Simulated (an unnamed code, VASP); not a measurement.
## InSb2As3 in VASP and in the unnamed code

File INCAR:

```
  PREC = Accurate
  ENCUT = 600
  EDIFF = 1E-6
  ISMEAR = 0
  SIGMA = 0.1
  LREAL = F
  LASPH = T
  NELM = 100
  ALGO = Normal
  ISIF = 3
  LWAVE = F
  LCHARG = F
  GGA = PE
  IBRION = 2
  NSW = 90
  EDIFFG = -0.04
```

Contents of KPOINTS:

```
regular mesh
0
Gamma
  6 6 2
```

File POSCAR:

```
InSb2As3
1.0
    4.7766563700      0.0000000000      0.0000000000
   -2.3883281800      4.1367057600      0.0000000000
    0.0000000000      0.0000000000      8.8707005000
In Sb As
1 2 3
Direct
    0.0000000000      0.0000000000      0.5000000000
    0.3333333300      0.6666666700      0.0000000000
    0.6666666700      0.3333333300      0.0000000000
    0.5000000000      0.0000000000      0.5000000000
    0.0000000000      0.5000000000      0.5000000000
    0.5000000000      0.5000000000      0.5000000000
```

Input for the unnamed code:

```yaml
crystal:
  lattice:
    - [4.77665637, 0.0, 0.0]
    - [-2.38832818, 4.13670576, 0.0]
    - [0.0, 0.0, 8.8707005]
  atoms:
    - { symbol: In, position: [0.0, 0.0, 0.5] }
    - { symbol: Sb, position: [0.33333333, 0.66666667, 0.0] }
    - { symbol: Sb, position: [0.66666667, 0.33333333, 0.0] }
    - { symbol: As, position: [0.5, 0.0, 0.5] }
    - { symbol: As, position: [0.0, 0.5, 0.5] }
    - { symbol: As, position: [0.5, 0.5, 0.5] }
basis:
  ecutwfc: 420
kpoints:
  mp_grid: { grid: [6, 6, 2] }
hamiltonian:
  xc: pbe
scf:
  occupations: { method: gaussian, width: 0.1 }
  lower_state_search: "off"
output:
  forces: true
  stress: true
  eigenvalues: true
relax:
  adjacent_minimum: "off"
  f_tol: 0.04
  max_steps: 70
  cell: { stress_tol: 0.4 }
```

Alike in both runs: task relaxation of cell and atoms; functional PBE; k mesh 6 × 6 × 2; occupations gaussian, width 0.1 eV; no spin polarisation.

|  | VASP | unnamed code |
| --- | --- | --- |
| version | VASP 6.6.1 | unnamed code |
| potentials or method | VASP PAW PBE potentials, release 64 (In_d, Sb, As) | scalar-relativistic, plane waves, PAW |
| plane-wave cutoff (eV) | 600 | 420 |
| valence electrons in the cell | 38 | 88 |

```tsv
	VASP	unnamed code	unnamed code less VASP
gap on the k mesh at the Fermi level, each at its own relaxed structure (eV)	none	none	-
relaxed volume (Å³/atom)	26.42	26.43	+0.012
relaxed length of the cell vector where the two differ most in proportion (Å)	4.711	4.723	+0.0119
```

A gap of «none» marks a metal or a gap that the smearing closes. VASP's potentials hold 38 valence electrons a cell and the unnamed code's 88, so a difference there can come from the potentials and not from the codes.

Neither program's run includes spin-orbit coupling.

Time and hardware:

- unnamed code: 181 s of wall time on 1 thread of an Arm Neoverse V2, started by `dft run input.yaml --threads 1 --pin off --max-ram 2560MiB --backend cpu --events-out ev --progress --plain --runs-dir out`.

Each run was timed once on a shared host, so it is rough. The unnamed code's time covers its whole relaxation, of 24 steps. The unnamed code was a development build.
